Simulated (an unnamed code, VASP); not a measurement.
## Mo: VASP beside the unnamed code

```
Mo
1.0
    -1.58381    1.58381    1.58381
     1.58381   -1.58381    1.58381
     1.58381    1.58381   -1.58381
Mo
1
Cartesian
  0.0000 0.0000 0.0000
```

Alike in both runs: task relaxation of cell and atoms; functional LDA; k mesh 8 × 8 × 8; occupations gaussian, width 0.1 eV; no spin polarisation.

|  | VASP | unnamed code |
| --- | --- | --- |
| version | VASP 6.6.1 | unnamed code |
| potentials or method | VASP PAW LDA potentials, release 64 (Mo_sv), cutoff 600 eV | scalar-relativistic, plane waves, PAW |
| valence electrons in the cell | 14 | 14 |

VASP gave:

```
gap on the k mesh at the Fermi level, each at its own relaxed structure (eV) : none
relaxed volume (Å³/atom)                                                     : 15.15
relaxed cell length with the largest relative difference (Å)                 : 2.700
```

Problem. Which values does the unnamed code return?

Solution. gap on the k mesh at the Fermi level, each at its own relaxed structure (eV): none; relaxed volume (Å³/atom): 15.07; relaxed cell length with the largest relative difference (Å): 2.695.

LDA's correlation is that of Perdew and Zunger in VASP and of Perdew and Wang (1992) in the unnamed code. A gap of «none» marks a metal or a gap that the smearing closes.

Time and hardware:

- unnamed code: 3.5 s of wall time on 3 threads of an Intel Xeon at 2.6 GHz (Ice Lake), started by `dft run input.yaml --threads 3 --pin off --max-ram 6144MiB --backend cpu --events-out ev --progress --plain --runs-dir out`.

Each run was timed once on a shared host, so it is rough. The unnamed code's time covers its whole relaxation, of 5 steps. The unnamed code was a development build. These times show the scale of the cost.
